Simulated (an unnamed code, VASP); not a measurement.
Au: VASP beside the unnamed code

The input INCAR:

```
ALGO = Normal
EDIFF = 1E-7
ENCUT = 520
GGA = CA
ISIF = 2
ISMEAR = -1
LASPH = True
LCHARG = True
LELF = True
LREAL = False
LVHAR = True
LWAVE = False
NBANDS = 24
NELM = 60
PREC = Accurate
SIGMA = 0.1
```

Contents of KPOINTS:

```
k-points
0
Gamma
  11 11 15
```

The input POSCAR:

```
Au
1.0
    4.6117356640      0.0000000000      0.0000000000
   -2.3058678320      3.9938802405      0.0000000000
    0.0000000000      0.0000000000      2.7546262443
Au
3
Direct
    1.0000000000      1.0000000000      0.0000000000
    0.3333333333      0.6666666667      0.5000000000
    0.6666666667      0.3333333333      0.5000000000
```

Input for the unnamed code:

```yaml
crystal:
  lattice:
    - [4.611735664, 0.0, 0.0]
    - [-2.305867832, 3.9938802405, 0.0]
    - [0.0, 0.0, 2.7546262443]
  atoms:
    - { symbol: Au, position: [1.0, 1.0, 0.0] }
    - { symbol: Au, position: [0.3333333333, 0.6666666667, 0.5] }
    - { symbol: Au, position: [0.6666666667, 0.3333333333, 0.5] }
hamiltonian:
  xc: lda
  pseudopotentials:
    kind: paw
    paw:
      Au: "pseudopotentials/Au.paw"
basis:
  ecutwfc: 420
  fft_grid_basis: typed
kpoints:
  mp_grid: { grid: [11, 11, 15], shift: [0, 0, 0] }
magnetization:
  spin_polarized: false
scf:
  occupations: { method: fermi_dirac, width: 0.1 }
output:
  stress: true
  write_density: true
  write_potential: true
  elf: true
  volumetric_format: npy
```

Alike in both runs: task single point; functional LDA; k mesh 11 × 11 × 15; occupations fermi-dirac, width 0.1 eV; no spin polarisation.

```csv
,VASP,unnamed code
version,VASP 6.6.1,unnamed code
potentials or method,"VASP PAW LDA potentials, release 64 (Au)","plane waves (420 eV) with PAW, scalar-relativistic"
plane-wave cutoff (eV),520,420
valence electrons in the cell,33,57
```

```csv
,VASP,unnamed code,unnamed code less VASP
pressure (GPa),0.4,-0.1,-0.46
"traceless stress, the component that is largest in VASP (GPa)",-0.67,-0.72,-0.053
```

The unnamed code warns that its potentials were made for another functional, while VASP's fit it. LDA's correlation is that of Perdew and Zunger in VASP and of Perdew and Wang (1992) in the unnamed code. VASP's potentials hold 33 valence electrons a cell and the unnamed code's 57, so a difference there can come from the potentials and not from the codes.

Neither program's run includes spin-orbit coupling.
